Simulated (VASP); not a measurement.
Write the native input for VASP 6.6.1 that does the following.

- Task: relaxation of the atoms
- Functional: r2SCAN
- Potentials or basis: VASP PAW PBE potentials, release 64 (Pt)
- Cutoff: 520 eV
- k mesh: 12 × 12 × 1
- Occupations: gaussian, width 0.1 eV
- Spin: no spin polarisation
- Dipole correction: yes
- Atoms held fixed (from 0): [0, 1]
- Further INCAR settings: ALGO = Normal; EDIFF = 1e-07; IBRION = 2; EDIFFG = -0.03; NSW = 90

System: Pt, a slab with vacuum.

```
Pt
1.0
     2.78613    0.00000    0.00000
    -1.39307    2.41286    0.00000
     0.00000    0.00000   23.82461
Pt
4
Direct
  0.66667 0.33333 0.35677
  0.33333 0.66667 0.45226
  0.00000 0.00000 0.54774
  0.66667 0.33333 0.64323
```

These files were run (other wordings do the same):

POSCAR

```
Pt
1.0
    2.7861346168      0.0000000000      0.0000000000
   -1.3930673084      2.4128633565      0.0000000000
    0.0000000000      0.0000000000     23.8246081658
Pt
4
Selective dynamics
Direct
    0.6666666667      0.3333333333      0.3567739684  F F F
    0.3333333333      0.6666666667      0.4522579895  F F F
    0.0000000000      0.0000000000      0.5477420105  T T T
    0.6666666667      0.3333333333      0.6432260316  T T T
```

INCAR.step1

```
  PREC = Accurate
  ENCUT = 520
  ISMEAR = 0
  SIGMA = 0.1
  LREAL = False
  LASPH = True
  NELM = 80
  LDIPOL = True
  IDIPOL = 3
  DIPOL = 0.5 0.5 0.500
  GGA = PE
  ALGO = Normal
  EDIFF = 1E-4
  LWAVE = True
  LCHARG = False
```

INCAR.step2

```
  PREC = Accurate
  ENCUT = 520
  EDIFF = 1E-7
  ISMEAR = 0
  SIGMA = 0.1
  LREAL = False
  LASPH = True
  NELM = 80
  ALGO = Normal
  ISIF = 2
  LWAVE = False
  LCHARG = False
  LDIPOL = True
  IDIPOL = 3
  DIPOL = 0.5 0.5 0.500
  METAGGA = R2SCAN
  LMIXTAU = True
  IBRION = 2
  NSW = 90
  EDIFFG = -0.03
  ISTART = 1
```

KPOINTS

```
Automatic mesh
0
Gamma
  12 12 1
```

Potentials or basis: VASP PAW PBE potentials, release 64 (Pt).

Command:

```sh
$ cat potpaw_PBE.64/Pt/POTCAR > POTCAR
$ cp INCAR.step1 INCAR
$ mpirun -np 1 vasp_std > vasp.out
$ cp INCAR.step2 INCAR
$ mpirun -np 1 vasp_std > vasp.out
```

It gave:

```json
{"Energy gained by relaxing": "0.5 meV/atom", "Ionic steps": "5"}
```

Caveat: the highest band is partly filled, so the run has too few bands.

It took 26 min on 1 thread of AMD EPYC 9R45 96-Core Processor (Zen 5), on a shared host, peak memory 0.34 GiB.
